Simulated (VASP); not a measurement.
Zr, 1 atom in the cell. It takes space group I4/mmm (No. 139, tetragonal). The conventional cell has a = 3.189 Å, b = 3.189 Å, c = 4.690 Å, α = 90.00°, β = 90.00°, γ = 90.00°. Zr (site symmetry 4/mmm) has 12 Zr at 3.19 to 3.25 Å within 4.2 Å.  This cell differs from its parent crystal: strain +0.000 along x and y, +0.040 along z.

| Property | Result |
| --- | --- |
| Program | VASP 6.6.1 |
| Task | single point |
| Functional | PBEsol |
| Potentials or basis | VASP PAW PBE potentials, release 64 (Zr_sv) |
| Cutoff | 520 eV |
| k mesh | 18 × 18 × 18 |
| Occupations | gaussian, width 0.15 eV |
| Spin | no spin polarisation |
| Dipole correction | no |
| Further INCAR settings | ALGO = Fast; EDIFF = 1e-06; NBANDS = 12 |

Potentials or basis: VASP PAW PBE potentials, release 64 (Zr_sv).

Launch:

```sh
$ cat potpaw_PBE.64/Zr_sv/POTCAR > POTCAR
$ mpirun -np 1 vasp_std > vasp.out
```

Hardware: 1 thread of Intel(R) Xeon(R) 6975P-C (Granite Rapids), with other jobs on the host.

Task: Estimate the wall time of this run.

Result: It took 74 s on 1 thread of Intel(R) Xeon(R) 6975P-C (Granite Rapids) (shared host), peak memory 0.24 GiB. Counts: scf iterations 17, k points 480.
